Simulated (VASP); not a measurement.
# La3Hf2O3: single point with PBE

The system is La3Hf2O3.

```
La Hf O
1.0
     7.67168    0.00000    0.00000
    -3.83584    6.64387    0.00000
     0.00000    0.00000    3.03361
La Hf O
3 2 3
Cartesian
  -1.5974 3.5070 1.5168
  1.5974 3.5070 1.5168
  0.0000 6.2738 1.5168
  0.0000 0.0000 1.5168
  3.8358 2.2146 0.0000
  2.4522 5.8450 0.0000
  -2.4522 5.8450 0.0000
  0.0000 1.5977 0.0000
```

The cell was generated, and may not be a known phase.

* Program: VASP 6.6.1
* Task: single point
* Functional: PBE
* Potentials or basis: VASP PAW PBE potentials, release 64 (La, Hf_pv, O)
* Cutoff: 600 eV
* k mesh: 3 × 3 × 4
* Occupations: gaussian, width 0.2 eV
* Spin: no spin polarisation

* Pressure: -0.2 GPa
* Largest force: 0.064 eV/Å
* Band gap on the k mesh: zero (an odd number of electrons rules out a gap without spin polarisation)

Forces on the atoms (eV/Å):
```
La  -0.049 -0.028  0.000
La   0.049 -0.028  0.000
La   0.000  0.056  0.000
Hf   0.000  0.000  0.000
Hf   0.000  0.000  0.000
O    0.055  0.032  0.000
O   -0.055  0.032  0.000
O    0.000 -0.064  0.000
```

Levels at points of the mesh, in eV from the Fermi level:
```
           k point  band 33  band 34  band 35  band 36  band 37  band 38
(0.00, 0.00, 0.00)    -1.34    -1.34    -0.84    -0.05    -0.05     0.58
(0.00, 0.00, 0.50)    -1.27    -0.56    -0.56    -0.30     0.69     0.69
```

Wall time 2.3 min on 1 thread of Intel Xeon 8481C (shared host), peak memory 0.34 GiB.

Caveat: the k points lie up to 0.52 Å⁻¹ apart, too coarse for converged energies and pressures of a metal; spin-orbit coupling is left out, which moves the levels of the heavy elements.
